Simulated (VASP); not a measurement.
# WC (P-6m2) in VASP: settings compared

WC is run at these levels: RPBE, PBEsol; tasks: relaxation of shape and atoms at fixed volume.

Everything below comes from runs of VASP 6.6.1. Logs are shortened: lines on timing, memory, paths and dates and some standing lists are left out, and cuts for length are marked.

### 1 The cell of the first run

Symmetry: P-6m2, No. 187, hexagonal system. Conventional cell: a = 2.938 Å, b = 2.938 Å, c = 2.847 Å, α = 90.00°, β = 90.00°, γ = 120.00°. W (site symmetry -6m2) has 6 C at 2.21 Å and 8 W at 2.85 to 2.94 Å within 3.0 Å. C (site symmetry -6m2) has 6 W at 2.21 Å and 8 C at 2.85 to 2.94 Å within 3.0 Å.

### 2 Relaxation of shape and atoms at fixed volume, RPBE (10.64 Å³/atom)

The input, INCAR:

```
SYSTEM = WC
ALGO = Normal ; EDIFF = 1E-7
EDIFFG = -0.04 ; ENCUT = 600
GGA = RP ; GGA_COMPAT = .FALSE.
IBRION = 2 ; ISIF = 4
ISMEAR = 0 ; LASPH = .TRUE.
LCHARG = .FALSE. ; LREAL = .FALSE.
LWAVE = .FALSE. ; NELM = 120
NELMIN = 4 ; NSW = 60
PREC = Accurate ; SIGMA = 0.05
```

The input, KPOINTS:

```
k-points
0
G
  10 10 8
  0 0 0
```

The input, POSCAR:

```
WC
1.0
    2.9380761716      0.0000000000      0.0000000000
   -1.4690380858      2.5444486029      0.0000000000
    0.0000000000      0.0000000000      2.8473809051
W C
1 1
Direct
    0.0000000000      0.0000000000      0.0000000000
    0.6666666667      0.3333333333      0.5000000000
```

Potentials or basis: VASP PAW PBE potentials, release 64 (W_sv, C).

Launch:

```console
$ cat potpaw_PBE.64/W_sv/POTCAR potpaw_PBE.64/C/POTCAR > POTCAR
$ mpirun -np 1 vasp_std > vasp.out
```

OUTCAR:

```text
SYSTEM = WC
   EDIFF = 1E-7
   EDIFFG = -0.04
   ENCUT = 600
   GGA = RP
   IBRION = 2
   ISIF = 4
   ISMEAR = 0
   LASPH = .TRUE.
   LREAL = .FALSE.
   NELM = 120
   NELMIN = 4
   NSW = 60
   PREC = Accurate

 ion  position               nearest neighbor table
   1  0.000  0.000  0.000-   2 2.21   2 2.21   2 2.21   2 2.21   2 2.21   2 2.21
   2  0.667  0.333  0.500-   1 2.21   1 2.21   1 2.21   1 2.21   1 2.21   1 2.21

  LATTYP: Found a hexagonal cell.
 ALAT       =     2.9380761716
 C/A-ratio  =     0.9691310704

  Lattice vectors:

 A1 = (   2.9380761716,   0.0000000000,   0.0000000000)
 A2 = (  -1.4690380858,   2.5444486029,   0.0000000000)
 A3 = (   0.0000000000,   0.0000000000,   2.8473809051)

Analysis of symmetry for initial positions (statically):
=====================================================================
 Subroutine PRICEL returns:
 Original cell was already a primitive cell.

 Routine SETGRP: Setting up the symmetry group for a
 hexagonal supercell.

 Subroutine GETGRP returns: Found 12 space group operations
 (whereof 12 operations were pure point group operations)
 out of a pool of 24 trial point group operations.

The static configuration has the point symmetry D_3h.

Analysis of symmetry for dynamics (positions and initial velocities):
=====================================================================
 Subroutine PRICEL returns:
 Original cell was already a primitive cell.

 Routine SETGRP: Setting up the symmetry group for a
 hexagonal supercell.

 Subroutine GETGRP returns: Found 12 space group operations
 (whereof 12 operations were pure point group operations)
 out of a pool of 24 trial point group operations.

The dynamic configuration has the point symmetry D_3h.

 Subroutine INISYM returns: Found 12 space group operations
 (whereof 12 operations are pure point group operations),
 and found     1 'primitive' translations

----------------------------------------------------------------------------------------

                                     Primitive cell

  volume of cell :      21.2864

  direct lattice vectors                    reciprocal lattice vectors
     2.938076172  0.000000000  0.000000000     0.340358773  0.196506229  0.000000000
    -1.469038086  2.544448603  0.000000000     0.000000000  0.393012458  0.000000000
     0.000000000  0.000000000  2.847380905     0.000000000  0.000000000  0.351199939

  length of vectors
     2.938076172  2.938076172  2.847380905     0.393012458  0.393012458  0.351199939

  position of ions in fractional coordinates (direct lattice)
     0.000000000  0.000000000  0.000000000
     0.666666667  0.333333333  0.500000000

  ion indices of the primitive-cell ions
   primitive index   ion index
                 1           1
                 2           2

----------------------------------------------------------------------------------------

 KPOINTS: k-points

Automatic generation of k-mesh.
 Grid dimensions read from file:
 generate k-points for:   10   10    8

 Generating k-lattice:

  Cartesian coordinates                     Fractional coordinates (reciprocal lattice)
     0.034035877  0.019650623  0.000000000     0.100000000  0.000000000  0.000000000
     0.000000000  0.039301246  0.000000000     0.000000000  0.100000000  0.000000000
     0.000000000  0.000000000  0.043899992     0.000000000  0.000000000  0.125000000

  Length of vectors
     0.039301246  0.039301246  0.043899992

  Shift w.r.t. Gamma in fractional coordinates (k-lattice)
     0.000000000  0.000000000  0.000000000

 Subroutine IBZKPT returns following result:
 ===========================================

 Found     70 irreducible k-points:

 Following reciprocal coordinates:
            Coordinates               Weight
  0.000000  0.000000  0.000000      1.000000
  0.100000 -0.000000  0.000000      6.000000
  0.200000 -0.000000  0.000000      6.000000
  0.300000  0.000000  0.000000      6.000000
  0.400000  0.000000  0.000000      6.000000
  0.500000  0.000000  0.000000      3.000000
[... 16 lines left out ...]
  0.300000  0.100000  0.125000     24.000000
  0.400000  0.100000  0.125000     24.000000
 [... further k-points ...]
   k-points           NKPTS =     70   k-points in BZ     NKDIM =     70   number of bands    NBANDS=     13
   number of dos      NEDOS =    301   number of ions     NIONS =      2
   total plane-waves  NPLWV =  13824
   dimension x,y,z NGX =    24 NGY =   24 NGZ =   24
   dimension x,y,z NGXF=    48 NGYF=   48 NGZF=   48
   ions per type =               1   1
   NGX,Y,Z   is equivalent  to a cutoff of  13.58, 13.58, 14.01 a.u.
   NGXF,Y,Z  is equivalent  to a cutoff of  27.16, 27.16, 28.03 a.u.
 SYSTEM =  WC
   PREC   = accura    normal or accurate (medium, high low for compatibility)
   ISTART =      0    job   : 0-new  1-cont  2-samecut
   ICHARG =      2    charge: 1-file 2-atom 10-const
   ISPIN  =      1    spin polarized calculation?
   LNONCOLLINEAR =      F non collinear calculations
   LSORBIT =      F    spin-orbit coupling
   LASPH  =      T    aspherical Exc in radial PAW
   ENCUT  =  600.0 eV  44.10 Ry    6.64 a.u.   5.87  5.87  5.69*2*pi/ulx,y,z
   NELM   =    120;   NELMIN=  4; NELMDL= -5     # of ELM steps
   EDIFF  = 0.1E-06   stopping-criterion for ELM
   LREAL  =      F    real-space projection
   EDIFFG = -.4E-01   stopping-criterion for IOM
   NSW    =     60    number of steps for IOM
   IBRION =      2    ionic relax: 0-MD 1-quasi-New 2-CG
   NFREE  =      1    steps in history (QN), initial steepest desc. (CG)
   ISIF   =      4    stress and relaxation
   ISYM   =      2    0-nonsym 1-usesym 2-fastsym
   POTIM  = 0.5000    time-step for ionic-motion
   TEBEG  =    0.0;   TEEND  =   0.0 temperature during run
   PSTRESS=    0.0 pullay stress
   NELECT =      18.0000    total number of electrons
   NUPDOWN=      -1.0000    fix difference up-down
   EMIN   =  10.00;   EMAX   =-10.00  energy-range for DOS
   EFERMI =   0.00;   METHOD = LEGACY
   ISMEAR =     0;   SIGMA  =   0.05  broadening in eV -4-tet -1-fermi 0-gaus
   EFERMI_NEDOS =   21; number of points for ismear=-14 and -15
   IALGO  =     38    algorithm
   IMIX   =      4    mixing-type and parameters
     AMIX     =   0.40;   BMIX     =  1.00
     AMIX_MAG =   1.60;   BMIX_MAG =  1.00
  volume/ion in A,a.u.               =      10.64        71.82
  Fermi-wavevector in a.u.,A,eV,Ry     =   1.548097  2.925480 32.607791  2.396605
  Thomas-Fermi vector in A             =   2.653096
   LORBIT       =      0    0 simple, 1 ext, 2 COOP (PROOUT), +10 PAW based schemes
   GGA     = RP    functional components
   LHFCALC =     F    Hartree Fock is set to
   AEXX    =    0.0000 exact exchange contribution
   IVDW    =     0    specifies the selected vdW correction
   LEPSILON=     F    determine dielectric tensor
   LRPA    =     F    only Hartree local field effects (RPA)
 conjugate gradient relaxation of ions
 non-spin polarized calculation
 Gauss-broadening in eV      SIGMA  =   0.05
  energy-cutoff  :      600.00
  volume of cell :       21.29
 maximum number of plane-waves:       723
 NGX is ok and might be reduce to    24

--------------------------------------- Ionic step        1  -------------------------------------------

 number of electron      18.0000001 magnetization

 Free energy of the ion-electron system (eV)
  ---------------------------------------------------
  ext. energy  EPLUGINS =         0.00000000
  ---------------------------------------------------
  free energy    TOTEN  =       -21.41268227 eV

  energy without entropy =      -21.41229133  energy(sigma->0) =      -21.41248680

------------------------ aborting loop because EDIFF is reached ----------------------------------------

  FORCE on cell =-STRESS in cart. coord.  units (eV):
  Direction    XX          YY          ZZ          XY          YZ          ZX
  --------------------------------------------------------------------------------------
  -------------------------------------------------------------------------------------
  Total       -0.0004381     -0.0004381      0.4278155      0.0000000     -0.0000000     -0.0000000
  in kB       -0.0329750     -0.0329750     32.2006583      0.0000000     -0.0000000     -0.0000000
  external PRESSURE =      10.7115694 kB  Pullay stress =       0.0000000 kB
[... 57 lines left out ...]
  energy  without entropy=      -21.4121253033  energy(sigma->0) =      -21.41222492

--------------------------------------- Ionic step        3  -------------------------------------------

 number of electron      18.0000000 magnetization

 Free energy of the ion-electron system (eV)
  ---------------------------------------------------
  ext. energy  EPLUGINS =         0.00000000
  ---------------------------------------------------
  free energy    TOTEN  =       -21.41334425 eV

  energy without entropy =      -21.41304372  energy(sigma->0) =      -21.41319398

 E-fermi :  10.7984     XC(G=0): -13.6093

 val. band max:       10.7794162802   @ k =   0.5000   0.0000   0.3750
 cond. band min:      10.8379641315   @ k =   0.4000   0.2000   0.0000
 fundamental gap:      0.0585478513
 Fermi energy:        10.7983698796

 k-point     1 :       0.0000    0.0000    0.0000
  band No.  band energies     occupation
      1     -63.2721      2.00000
      2     -27.2485      2.00000
      3     -27.1556      2.00000
      4     -27.1556      2.00000
      5      -3.4970      2.00000
      6       6.6449      2.00000
      7       7.5692      2.00000
      8       7.5692      2.00000
      9      10.9138      0.00109
     10      13.9436      0.00000
     11      13.9436      0.00000
     12      16.3189      0.00000
     13      16.3189      0.00000
[... 353 lines left out ...]
 k-point    24 :       0.4000    0.1000    0.1250
  band No.  band energies     occupation
      1     -63.2159      2.00000
      2     -27.8375      2.00000
      3     -27.3579      2.00000
      4     -27.2451      2.00000
      5      -0.1607      2.00000
      6       4.0451      2.00000
      7       6.6923      2.00000
      8       8.2074      2.00000
      9       9.4694      2.00000
     10      13.5152      0.00000
     11      14.7826      0.00000
     12      15.6495      0.00000
     13      17.5880      0.00000

 [... further k-points ...]

------------------------ aborting loop because EDIFF is reached ----------------------------------------

  FORCE on cell =-STRESS in cart. coord.  units (eV):
  Direction    XX          YY          ZZ          XY          YZ          ZX
  --------------------------------------------------------------------------------------
  -------------------------------------------------------------------------------------
  Total        0.1191627      0.1191627      0.1192494      0.0000000      0.0000000      0.0000000
  in kB        8.9690947      8.9690947      8.9756225      0.0000000      0.0000000      0.0000000
  external PRESSURE =       8.9712706 kB  Pullay stress =       0.0000000 kB
[... 17 lines left out ...]
  FREE ENERGIE OF THE ION-ELECTRON SYSTEM (eV)
  ---------------------------------------------------
  free  energy   TOTEN  =       -21.4133442479 eV

  energy  without entropy=      -21.4130437201  energy(sigma->0) =      -21.41319398

 reached required accuracy - stopping structural energy minimisation
```

Run time: 38 s. Hardware: 1 thread of Intel Xeon 8481C, shared host; peak memory 0.16 GiB.

What came out:

```
Free energy               : -21.4133 eV
Energy gained by relaxing : 0.3 meV/atom
Ionic steps               : 3
Pressure after relaxing   : 0.9 GPa
Band gap on the k mesh    : zero (bands 9 and 10 overlap by 1.16 eV)
```

Step by step:
```tsv
step	energy change (eV)	largest force (eV/Å)	pressure (GPa)	volume (Å³)
1	0.0000	0.0000	1.07	21.29
2	0.0004	0.0000	0.69	21.29
3	-0.0007	0.0000	0.90	21.29
```

Final structure:
```
W C
1.0
     2.93355    0.00000    0.00000
    -1.46677    2.54053    0.00000
     0.00000    0.00000    2.85618
W C
1 1
Direct
  0.00000 0.00000 0.00000
  0.66667 0.33333 0.50000
```

Caveat: the PAW data sets were made with another functional, which shifts forces and pressure a little; spin-orbit coupling is left out, which moves the levels of the heavy elements.

### 3 Relaxation of shape and atoms at fixed volume, PBEsol (10.49 Å³/atom)

This run uses another cell than the first one, of 10.49 Å³/atom.

The input, INCAR:

```
SYSTEM = WC
  PREC = Accurate
  ENCUT = 600
  EDIFF = 1E-7
  ISMEAR = 0
  SIGMA = 0.05
  LREAL = .False.
  LASPH = .True.
  NELM = 120
  ALGO = Normal
  ISIF = 4
  LWAVE = .False.
  LCHARG = .False.
  GGA = PS
  IBRION = 2
  NSW = 60
  EDIFFG = -0.01
  GGA_COMPAT = .False.
  NELMIN = 4
```

The input, KPOINTS:

```
regular mesh
0
Gamma
  10 10 8
  0 0 0
```

The input, POSCAR:

```
WC
1.0
    2.9190486521      0.0000000000      0.0000000000
   -1.4595243260      2.5279702876      0.0000000000
    0.0000000000      0.0000000000      2.8440179635
W C
1 1
Direct
    0.0000000000      0.0000000000      0.0000000000
    0.6666666667      0.3333333333      0.5000000000
```

Potentials or basis: VASP PAW PBE potentials, release 64 (W_sv, C).

Launch:

```console
$ cat potpaw_PBE.64/W_sv/POTCAR potpaw_PBE.64/C/POTCAR > POTCAR
$ mpirun -np 1 vasp_std > vasp.out
```

Run time: 21 s. Hardware: 1 thread of Intel Xeon (Emerald Rapids), shared host; peak memory 0.16 GiB.

It converged, with:

- Free energy: -23.8987 eV
- Energy gained by relaxing: 0.0 meV/atom
- Ionic steps: 3
- Pressure after relaxing: -6.6 GPa
- Band gap on the k mesh: zero (bands 9 and 10 overlap by 1.18 eV)

Final structure:
```
CELL_PARAMETERS angstrom
2.92007 0.00000 0.00000
-1.46003 2.52885 0.00000
0.00000 0.00000 2.84203
ATOMIC_POSITIONS crystal
W 0.00000 0.00000 0.00000
C 0.66667 0.33333 0.50000
```

Levels at points of the mesh, in eV from the Fermi level:
```
           k point  band 5  band 6  band 7  band 8  band 9  band 10  band 11  band 12  band 13
(0.00, 0.00, 0.00)  -14.36   -4.28   -3.31   -3.31    0.12     3.17     3.17     5.59     5.59
(0.50, 0.00, 0.00)  -11.03   -7.01   -3.55   -3.55   -0.47     2.30     4.44     4.79     6.80
(0.00, 0.00, 0.50)  -10.34   -8.61   -2.02   -2.02   -0.59    -0.59     3.68     4.47     4.47
(0.50, 0.00, 0.50)  -11.19   -6.41   -4.30   -4.17    0.27     4.35     5.24     6.54     9.08
```

Caveat: the PAW data sets were made with another functional, which shifts forces and pressure a little; spin-orbit coupling is left out, which moves the levels of the heavy elements.

The gap in the log of VASP goes by the Fermi energy; the results here count the filled bands.